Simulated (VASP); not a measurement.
# Se in VASP: a series of runs

Se is run at these levels: PBEsol; tasks: single point, relaxation of shape and atoms at fixed volume.

Program: VASP 6.6.1. These are calculated values, not measurements. Logs are shortened: lines on timing, memory, paths and dates and some standing lists are left out, and cuts for length are marked.

### Step 1. The cell of the first run

The typed cell holds 1 atom: a = 2.748 Å, b = 2.748 Å, c = 2.748 Å, α = 90.01°, β = 90.01°, γ = 90.01°.

This isn't the form of Se at room conditions, which is trigonal, of chains.

### Step 2. Single point, PBEsol (20.75 Å³/atom)

INCAR

```
ALGO = Normal
EDIFF = 1E-6
ENCUT = 500
GGA = PS
GGA_COMPAT = False
ISIF = 2
ISMEAR = 0
LASPH = True
LCHARG = True
LELF = True
LREAL = False
LVHAR = True
LWAVE = False
NBANDS = 9
NELM = 120
PREC = Accurate
SIGMA = 0.05
```

KPOINTS

```
k-points
0
Gamma
  16 16 16
```

POSCAR

```
Se
1.0
    1.9431539060      1.1218804307      1.5862052379
   -1.9431539060      1.1218804307      1.5862052379
    0.0000000000     -2.2437608614      1.5862052379
Se
1
Direct
    0.0000000000      0.0000000000      0.0000000000
```

Potentials or basis: VASP PAW PBE potentials, release 64 (Se).

The run is started by

```bash
$ cat potpaw_PBE.64/Se/POTCAR > POTCAR
$ mpirun -np 1 vasp_std > vasp.out
```

OUTCAR:

```text
EDIFF = 1E-6
   ENCUT = 500
   GGA = PS
   ISIF = 2
   ISMEAR = 0
   LASPH = True
   LREAL = False
   NELM = 120
   PREC = Accurate

 ion  position               nearest neighbor table
   1  0.000  0.000  0.000-

  LATTYP: Found a trigonal (rhomboedric) cell.
 ALAT       =     2.7478191098
 COS(alpha) =    -0.0001568563

  Lattice vectors:

 A1 = (   1.9431539060,   1.1218804307,   1.5862052379)
 A2 = (  -1.9431539060,   1.1218804307,   1.5862052379)
 A3 = (   0.0000000000,  -2.2437608614,   1.5862052379)

Analysis of symmetry for initial positions (statically):
=====================================================================
 Subroutine PRICEL returns:
 Original cell was already a primitive cell.

 Routine SETGRP: Setting up the symmetry group for a
 trigonal (rhombohedral) supercell.

 Subroutine GETGRP returns: Found 12 space group operations
 (whereof 12 operations were pure point group operations)
 out of a pool of 12 trial point group operations.

The static configuration has the point symmetry D_3d.

Analysis of symmetry for dynamics (positions and initial velocities):
=====================================================================
 Subroutine PRICEL returns:
 Original cell was already a primitive cell.

 Routine SETGRP: Setting up the symmetry group for a
 trigonal (rhombohedral) supercell.

 Subroutine GETGRP returns: Found 12 space group operations
 (whereof 12 operations were pure point group operations)
 out of a pool of 12 trial point group operations.

The dynamic configuration has the point symmetry D_3d.

 Subroutine INISYM returns: Found 12 space group operations
 (whereof 12 operations are pure point group operations),
 and found     1 'primitive' translations

----------------------------------------------------------------------------------------

                                     Primitive cell

  volume of cell :      20.7474

  direct lattice vectors                    reciprocal lattice vectors
     1.943153906  1.121880431  1.586205238     0.257313638  0.148560098  0.210145147
    -1.943153906  1.121880431  1.586205238    -0.257313638  0.148560098  0.210145147
     0.000000000 -2.243760861  1.586205238     0.000000000 -0.297120196  0.210145147

  length of vectors
     2.747819110  2.747819110  2.747819110     0.363924984  0.363924984  0.363924984

  position of ions in fractional coordinates (direct lattice)
     0.000000000  0.000000000  0.000000000

[... 78 lines left out ...]
   NSW    =      0    number of steps for IOM
   IBRION =     -1    ionic relax: 0-MD 1-quasi-New 2-CG
   NFREE  =      0    steps in history (QN), initial steepest desc. (CG)
   ISIF   =      2    stress and relaxation
   ISYM   =      2    0-nonsym 1-usesym 2-fastsym
   POTIM  = 0.5000    time-step for ionic-motion
   TEBEG  =    0.0;   TEEND  =   0.0 temperature during run
   PSTRESS=    0.0 pullay stress
   NELECT =       6.0000    total number of electrons
   NUPDOWN=      -1.0000    fix difference up-down
   EMIN   =  10.00;   EMAX   =-10.00  energy-range for DOS
   EFERMI =   0.00;   METHOD = LEGACY
   ISMEAR =     0;   SIGMA  =   0.05  broadening in eV -4-tet -1-fermi 0-gaus
   EFERMI_NEDOS =   21; number of points for ismear=-14 and -15
   IALGO  =     38    algorithm
   IMIX   =      4    mixing-type and parameters
     AMIX     =   0.40;   BMIX     =  1.00
     AMIX_MAG =   1.60;   BMIX_MAG =  1.00
  volume/ion in A,a.u.               =      20.75       140.01
  Fermi-wavevector in a.u.,A,eV,Ry     =   1.082606  2.045829 15.946516  1.172036
  Thomas-Fermi vector in A             =   2.218652
   LORBIT       =      0    0 simple, 1 ext, 2 COOP (PROOUT), +10 PAW based schemes
   GGA     = PS    functional components
   LHFCALC =     F    Hartree Fock is set to
   AEXX    =    0.0000 exact exchange contribution
   IVDW    =     0    specifies the selected vdW correction
   LEPSILON=     F    determine dielectric tensor
   LRPA    =     F    only Hartree local field effects (RPA)
 non-spin polarized calculation
 Gauss-broadening in eV      SIGMA  =   0.05
  energy-cutoff  :      500.00
  volume of cell :       20.75
 maximum number of plane-waves:       552
   NGX = 11   NGY = 11   NGZ = 11

 number of electron       6.0000001 magnetization

 Free energy of the ion-electron system (eV)
  ---------------------------------------------------
  ext. energy  EPLUGINS =         0.00000000
  ---------------------------------------------------
  free energy    TOTEN  =        -3.74585879 eV

  energy without entropy =       -3.74520046  energy(sigma->0) =       -3.74552963

 E-fermi :   5.5448     XC(G=0): -10.4612

 val. band max:        5.5443552822   @ k =  -0.1875   0.1250   0.1250
 cond. band min:       5.5450120924   @ k =  -0.3750   0.1875   0.1875
 fundamental gap:      0.0006568102
 Fermi energy:         5.5448159307

 k-point     1 :       0.0000    0.0000    0.0000
  band No.  band energies     occupation
      1     -11.2008      2.00000
      2       7.1727      0.00000
      3       7.1740      0.00000
      4       7.1740      0.00000
      5      13.2293      0.00000
      6      13.2293      0.00000
      7      13.7848      0.00000
      8      28.7389      0.00000
      9      28.7400      0.00000
[... 265 lines left out ...]
 k-point    24 :      -0.0625    0.0625    0.0000
  band No.  band energies     occupation
      1     -11.0768      2.00000
      2       6.4784      0.00000
      3       6.5326      0.00000
      4       7.2733      0.00000
      5      13.4904      0.00000
      6      14.1837      0.00000
      7      14.5080      0.00000
      8      26.3978      0.00000
      9      27.2816      0.00000

 [... further k-points ...]

------------------------ aborting loop because EDIFF is reached ----------------------------------------

  FORCE on cell =-STRESS in cart. coord.  units (eV):
  Direction    XX          YY          ZZ          XY          YZ          ZX
  --------------------------------------------------------------------------------------
  -------------------------------------------------------------------------------------
  Total        0.4817903      0.4817903      0.4823300      0.0000000      0.0000000     -0.0000000
  in kB       37.2052483     37.2052483     37.2469305      0.0000000      0.0000000     -0.0000000
  external PRESSURE =      37.2191424 kB  Pullay stress =       0.0000000 kB

 VOLUME and BASIS-vectors are now :
 -----------------------------------------------------------------------------
  energy-cutoff  :      500.00
  volume of cell :       20.75
      direct lattice vectors                 reciprocal lattice vectors
     1.943153906  1.121880431  1.586205238     0.257313638  0.148560098  0.210145147
    -1.943153906  1.121880431  1.586205238    -0.257313638  0.148560098  0.210145147
     0.000000000 -2.243760861  1.586205238     0.000000000 -0.297120196  0.210145147

 POSITION                                       TOTAL-FORCE (eV/Angst)
 -----------------------------------------------------------------------------------
      0.00000      0.00000      0.00000        -0.000000      0.000000     -0.000000
 -----------------------------------------------------------------------------------
    total drift:                                0.000000     -0.000000      0.000000

  FREE ENERGIE OF THE ION-ELECTRON SYSTEM (eV)
  ---------------------------------------------------
  free  energy   TOTEN  =        -3.7458587947 eV

  energy  without entropy=       -3.7452004624  energy(sigma->0) =       -3.74552963
```

OSZICAR:

```text
N       E                     dE             d eps       ncg     rms          rms(c)
DAV:   1     0.866147985029E+01    0.86615E+01   -0.28632E+03  7610   0.555E+02
DAV:   2    -0.348885579729E+01   -0.12150E+02   -0.11525E+02 10139   0.754E+01
DAV:   3    -0.374464362831E+01   -0.25579E+00   -0.25398E+00  9042   0.102E+01
DAV:   4    -0.374509679379E+01   -0.45317E-03   -0.45314E-03 10347   0.481E-01
DAV:   5    -0.374509713175E+01   -0.33796E-06   -0.33837E-06  8970   0.112E-02    0.444E+00
DAV:   6    -0.374553297843E+01   -0.43585E-03   -0.23621E-04  9187   0.129E-01    0.266E+00
DAV:   7    -0.374584158495E+01   -0.30861E-03   -0.58447E-04  8059   0.199E-01    0.364E-02
DAV:   8    -0.374585663501E+01   -0.15050E-04   -0.16803E-05  9474   0.283E-02    0.869E-03
DAV:   9    -0.374585868491E+01   -0.20499E-05   -0.18665E-06  8212   0.919E-03    0.238E-03
DAV:  10    -0.374585879470E+01   -0.10979E-06   -0.26578E-07  7425   0.279E-03
   1 F= -.37458588E+01 E0= -.37455296E+01  d E =-.658332E-03
```

stdout:

```text
POSCAR found type information on POSCAR Se
 POSCAR found :  1 types and       1 ions
 scaLAPACK will be used
 -----------------------------------------------------------------------------
|                                                                             |
|                                                                             |
|     You enforced a specific xc type in the INCAR file but a different       |
|     I HOPE YOU KNOW WHAT YOU ARE DOING!                                     |
|                                                                             |
 -----------------------------------------------------------------------------

 LDA part: xc-table for (Slater+PW92), standard interpolation
 POSCAR, INCAR and KPOINTS ok, starting setup
 FFT: planning ... GRIDC
 FFT: planning ... GRID_SOFT
 FFT: planning ... GRID
 WAVECAR not read
 entering main loop
```

It took 28 s on 1 thread of Intel Xeon (Emerald Rapids), shared host; peak memory 0.18 GiB.

What came out:

```
Free energy            : -3.7459 eV
Pressure               : 3.7 GPa
Band gap on the k mesh : zero (bands 3 and 4 overlap by 6.84 eV)
```

Levels at points of the mesh, in eV from the Fermi level:
| k point | band 1 | band 2 | band 3 | band 4 | band 5 | band 6 |
| --- | --- | --- | --- | --- | --- | --- |
| (0.00, 0.00, 0.00) | -16.75 | 1.63 | 1.63 | 1.63 | 7.68 | 7.68 |
| (0.50, 0.00, 0.00) | -14.35 | -7.67 | 3.28 | 3.28 | 10.05 | 12.23 |
| (0.50, 0.50, 0.00) | -11.94 | -5.49 | -5.49 | 2.38 | 4.79 | 14.08 |
| (0.50, 0.50, 0.50) | -9.43 | -3.56 | -3.56 | -3.56 | 5.54 | 5.54 |

Caveat: the cell stands under pressure; the PAW data sets were made with another functional, which shifts forces and pressure a little.

### Step 3. Single point, PBEsol (17.29 Å³/atom)

This run uses another cell than the first one, of 17.29 Å³/atom.

INCAR

```
SYSTEM = Se
PREC = Accurate ; ENCUT = 500
EDIFF = 1E-6 ; ISMEAR = 0
SIGMA = 0.05 ; LREAL = .FALSE.
LASPH = .TRUE. ; NELM = 120
ALGO = Normal ; ISIF = 2
LWAVE = .FALSE. ; LCHARG = .FALSE.
GGA = PS ; NBANDS = 9
GGA_COMPAT = .FALSE.
```

KPOINTS

```
regular mesh
0
G
  18 18 18
  0 0 0
```

POSCAR

```
Se
1.0
    1.8285778352      1.0557299053      1.4926762781
   -1.8285778352      1.0557299053      1.4926762781
    0.0000000000     -2.1114598108      1.4926762780
Se
1
Direct
    0.0000000000      0.0000000000      0.0000000000
```

Potentials or basis: VASP PAW PBE potentials, release 64 (Se).

The run is started by

```bash
$ cat potpaw_PBE.64/Se/POTCAR > POTCAR
$ mpirun -np 1 vasp_std > vasp.out
```

It took 40 s on 1 thread of Intel Xeon 8481C, shared host; peak memory 0.19 GiB.

It converged, with:

* Free energy: -3.4164 eV
* Pressure: 30.1 GPa
* Band gap on the k mesh: zero (bands 3 and 4 overlap by 8.57 eV)

Levels at points of the mesh, in eV from the Fermi level:
| k point | band 1 | band 2 | band 3 | band 4 | band 5 | band 6 | band 7 |
| --- | --- | --- | --- | --- | --- | --- | --- |
| (0.00, 0.00, 0.00) | -18.86 | 1.82 | 1.82 | 1.82 | 7.20 | 7.20 | 9.30 |
| (0.50, 0.00, 0.00) | -15.66 | -9.70 | 4.07 | 4.07 | 9.99 | 13.40 | 13.83 |
| (0.50, 0.50, 0.00) | -12.35 | -6.97 | -6.96 | 0.97 | 6.18 | 15.52 | 16.98 |
| (0.50, 0.50, 0.50) | -8.73 | -4.50 | -4.50 | -4.50 | 4.62 | 4.62 | 4.63 |

Caveat: the cell stands under pressure; the PAW data sets were made with another functional, which shifts forces and pressure a little.

### Step 4. Single point, PBEsol (13.83 Å³/atom)

This run uses another cell than the first one, of 13.83 Å³/atom.

INCAR

```
PREC     = Accurate       # precision mode
ENCUT    = 500            # plane-wave cutoff, eV
EDIFF    = 1E-6           # SCF threshold, eV
ISMEAR   = 0              # smearing method
SIGMA    = 0.05           # smearing width, eV
LREAL    = False          # projectors in reciprocal space
LASPH    = True           # aspherical terms in the spheres
NELM     = 120            # most SCF steps
ALGO     = Normal         # electronic algorithm
ISIF     = 2              # what is computed and relaxed
LWAVE    = False          # write WAVECAR
LCHARG   = False          # write CHGCAR
GGA      = PS             # functional
NBANDS   = 9              # bands
GGA_COMPAT= False
```

KPOINTS

```
Automatic mesh
0
Gamma
  18 18 18
```

POSCAR

```
Se
1.0
    1.6975012922      0.9800528280      1.3856779090
   -1.6975012922      0.9800528280      1.3856779090
    0.0000000000     -1.9601056561      1.3856779089
Se
1
Direct
    0.0000000000      0.0000000000      0.0000000000
```

The run is started by

```bash
$ cat potpaw_PBE.64/Se/POTCAR > POTCAR
$ mpirun -np 1 vasp_std > vasp.out
```

Run time: 26 s. Hardware: 1 thread of Intel Xeon 8481C, shared host; peak memory 0.17 GiB.

The run converged. Its results:

```yaml
Free_energy: -2.1806 eV
Pressure: 92.2 GPa
Band_gap_on_the_k_mesh: zero (bands 3 and 4 overlap by 11.10 eV)
```

Levels at points of the mesh, in eV from the Fermi level:
```
           k point  band 1  band 2  band 3  band 4  band 5  band 6  band 7
(0.00, 0.00, 0.00)  -21.95    2.17    2.17    2.17    6.65    6.65   10.96
(0.50, 0.00, 0.00)  -17.57  -12.51    5.40    5.40   10.06   14.24   14.66
(0.50, 0.50, 0.00)  -12.86   -8.97   -8.97   -0.94    8.54   17.95   18.16
(0.50, 0.50, 0.50)   -7.34   -5.70   -5.70   -5.70    3.42    3.42    3.43
```

Caveat: the cell stands under pressure; the PAW data sets were made with another functional, which shifts forces and pressure a little.

### Step 5. Relaxation of shape and atoms at fixed volume, PBEsol (19.02 Å³/atom)

This run uses another cell than the first one, of 19.02 Å³/atom.

INCAR

```
SYSTEM = Se
PREC = Accurate
ENCUT = 500
EDIFF = 1E-7
ISMEAR = 0
SIGMA = 0.05
LREAL = .FALSE.
LASPH = .TRUE.
NELM = 120
ALGO = Normal
ISIF = 4
LWAVE = .FALSE.
LCHARG = .FALSE.
GGA = PS
IBRION = 2
NSW = 60
EDIFFG = -0.01
GGA_COMPAT = .FALSE.
NELMIN = 4
```

KPOINTS

```
regular mesh
0
G
  16 16 16
  0 0 0
```

POSCAR

```
Se
1.0
    1.8876045388      1.0898089886      1.5408600407
   -1.8876045388      1.0898089886      1.5408600407
    0.0000000000     -2.1796179773      1.5408600406
Se
1
Direct
    0.0000000000      0.0000000000      0.0000000000
```

The run is started by

```bash
$ cat potpaw_PBE.64/Se/POTCAR > POTCAR
$ mpirun -np 1 vasp_std > vasp.out
```

Wall time 29 s (1 thread of Intel Xeon 8481C, shared host); peak memory 0.16 GiB.

It converged, with:

```yaml
Free_energy: -3.6547 eV
Pressure_after_relaxing: 14.0 GPa
Band_gap_on_the_k_mesh: zero (bands 3 and 4 overlap by 7.63 eV)
```

Final structure:
```yaml
crystal:
  lattice:
    - [1.88760, 1.08981, 1.54086]
    - [-1.88760, 1.08981, 1.54086]
    - [0.00000, -2.17962, 1.54086]
  atoms:
    - { symbol: Se, position: [0.00000, 0.00000, 0.00000] }
```

Levels at points of the mesh, in eV from the Fermi level:
```
           k point  band 1  band 2  band 3  band 4  band 5  band 6
(0.00, 0.00, 0.00)  -17.71    1.71    1.71    1.71    7.45    7.45
(0.50, 0.00, 0.00)  -14.95   -8.61    3.62    3.63   10.01   12.94
(0.50, 0.50, 0.00)  -12.14   -6.18   -6.18    1.72    5.39   14.71
(0.50, 0.50, 0.50)   -9.14   -4.01   -4.01   -4.00    5.11    5.11
```

Caveat: the PAW data sets were made with another functional, which shifts forces and pressure a little.

### Step 6. The runs side by side

```csv
task,cell,k mesh,gap on the mesh (eV),pressure (GPa)
single point,"a = 2.748 Å, 1 atom",16 × 16 × 16,none,3.7
single point,"a = 2.586 Å, 1 atom",18 × 18 × 18,none,30.1
single point,"a = 2.400 Å, 1 atom",18 × 18 × 18,none,92.2
relaxation of shape and atoms at fixed volume,"relaxed from a = 2.669 Å, 1 atom",16 × 16 × 16,none,14.0
```

Alike in all rows: level PBEsol; potentials or basis VASP PAW PBE potentials, release 64 (Se); no spin polarisation; cutoff (eV) 500; smearing gaussian 0.05 eV.

Caveats: the PAW data sets were made with another functional, which shifts forces and pressure a little; the cell stands under pressure (at least some runs).

Absolute energies hang on the potentials; compare differences alone.

The gap in the log of VASP goes by the Fermi energy; the results here count the filled bands.